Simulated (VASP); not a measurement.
Crystal: SbS3.

```xyz
4
Lattice="4.6339 0.0000 0.0000 0.0000 4.6339 0.0000 0.0000 0.0000 3.4905" Properties=species:S:1:pos:R:3 pbc="T T T"
Sb    0.0000    0.0000    0.0000
S     2.3169    2.3169    0.0000
S     0.0000    2.3169    1.7453
S     2.3169    0.0000    1.7453
```

The cell was generated, and may not be a known phase.

* Program: VASP 6.6.1
* Task: relaxation of cell and atoms
* Functional: PBE
* Potentials or basis: VASP PAW PBE potentials, release 64 (Sb, S)
* Cutoff: 500 eV
* k mesh: 4 × 4 × 6
* Occupations: gaussian, width 0.1 eV
* Spin: no spin polarisation

At the start: pressure 0.1 GPa; volume 18.74 Å³/atom.

How do energy, volume and symmetry change on relaxing?

Over 3 steps the energy falls by 3.2 meV/atom and the volume is 18.76 Å³/atom (+0.1 %); space group P4/mmm (No. 123, to 0.1 Å) before and after.

Step by step:
```tsv
step	energy change (eV)	largest force (eV/Å)	pressure (GPa)	volume (Å³)
1	0.0000	0.0000	0.06	74.95
2	-0.0112	0.0000	-0.14	75.02
3	-0.0129	0.0000	-0.22	75.05
```

Final structure:
```cif
data_structure
_symmetry_space_group_name_H-M 'P 1'
_symmetry_Int_Tables_number 1
_cell_length_a 4.6770
_cell_length_b 4.6770
_cell_length_c 3.4309
_cell_angle_alpha 90.000
_cell_angle_beta 90.000
_cell_angle_gamma 90.000
_cell_volume 75.05
loop_
_atom_site_label
_atom_site_type_symbol
_atom_site_fract_x
_atom_site_fract_y
_atom_site_fract_z
_atom_site_occupancy
Sb1 Sb 0.00000 0.00000 0.00000 1
S1 S 0.50000 0.50000 0.00000 1
S2 S 0.00000 0.50000 0.50000 1
S3 S 0.50000 0.00000 0.50000 1
```

Caveat: an odd number of electrons without spin polarisation forces a metal; a magnetic or distorted state may lie lower.

Time and hardware: the PBE cell relaxation behind this (4 atoms in its input) took 47 s on one MPI rank of Intel Xeon 8481C. Launch command: `mpirun -np 1 vasp_std > vasp.out`. The host was shared, so the time is rough.
